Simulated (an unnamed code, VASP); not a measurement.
# One calculation of GaGe3, two programs

The input POSCAR:

```
GaGe3
1.0
    0.0000000000      3.3871670000      3.3871670000
    3.3871670000      0.0000000000      3.3871670000
    3.3871670000      3.3871670000      0.0000000000
Ge Ga
3 1
Direct
    0.5000000000      0.5000000000      0.5000000000
    0.7500000000      0.7500000000      0.7500000000
    0.2500000000      0.2500000000      0.2500000000
    0.0000000000      0.0000000000      0.0000000000
```

Contents of INCAR.step1:

```
ALGO = Normal ; EDIFF = 1E-5
ENCUT = 520 ; GGA = PE
ISIF = 2 ; ISMEAR = -1
KPAR = 4 ; LASPH = True
LCHARG = False ; LREAL = False
LWAVE = True ; NBANDS = 36
NELM = 60 ; PREC = Accurate
SIGMA = 0.05
```

The input INCAR.step2:

```
AEXX = 0.35 ; ALGO = Normal
EDIFF = 1E-6 ; ENCUT = 520
GGA = PE ; ISIF = 2
ISMEAR = -1 ; ISTART = 1
KPAR = 4 ; LASPH = True
LCHARG = False ; LHFCALC = True
LREAL = False ; LWAVE = False
NBANDS = 36 ; NELM = 60
PREC = Accurate ; PRECFOCK = Normal
SIGMA = 0.05
```

The input KPOINTS:

```
k-points
0
Gamma
  4 4 4
```

The input input.yaml:

```yaml
crystal:
  lattice:
    - [0.0, 3.387167, 3.387167]
    - [3.387167, 0.0, 3.387167]
    - [3.387167, 3.387167, 0.0]
  atoms:
    - { symbol: Ge, position: [0.5, 0.5, 0.5] }
    - { symbol: Ge, position: [0.75, 0.75, 0.75] }
    - { symbol: Ge, position: [0.25, 0.25, 0.25] }
    - { symbol: Ga, position: [0.0, 0.0, 0.0] }
hamiltonian:
  xc: { exchange: pbe, correlation: pbe, exx: { coeff: 0.35 } }
  pseudopotentials: { kind: paw }
kpoints:
  mp_grid: { grid: [4, 4, 4] }
scf:
  occupations: { method: fermi_dirac, width: 0.05 }
output:
  forces: true
  stress: true
  eigenvalues: true
```

Alike in both runs: task single point; functional PBE-based global hybrid with a share of 0.35 of exact exchange; k mesh 4 × 4 × 4; occupations fermi-dirac, width 0.05 eV; no spin polarisation.

```csv
,VASP,unnamed code
version,VASP 6.6.1,unnamed code
potentials or method,"VASP PAW PBE potentials, release 64 (Ge_d, Ga_d)",unnamed-code PAW
plane-wave cutoff (eV),520,420
valence electrons in the cell,55,55
```

The unnamed code gave:

| Property | Result |
| --- | --- |
| gap on the k mesh at the Fermi level (eV) | none |
| pressure (GPa) | -2.0 |

Which values does VASP return?

gap on the k mesh at the Fermi level (eV): none; pressure (GPa): -2.1.

VASP's potentials were made for PBE, not for PBE-based global hybrid. A gap of «none» marks a metal or a gap that the smearing closes. With one functional, cell and mesh, what is left measures potentials, basis and numerics.

The k mesh is coarse, so the values compare programs but aren't converged.

Time and hardware:

|  | VASP | unnamed code |
| --- | --- | --- |
| wall time | not given | 28 s |
| run on | 4 cores (one MPI rank each) | 2 threads |
| processor | virtual AMD Turin | Arm Neoverse V1 |
| launch command | `mpirun -np 4 vasp_std > vasp.out` | `dft run input.yaml --threads 2 --pin off --max-ram 5632MiB --backend cpu --events-out ev --progress --plain --runs-dir out` |

Each time is that of a single run on a host shared with other jobs, which can slow it. A time includes anything else that the run computed. The unnamed code was a development build.
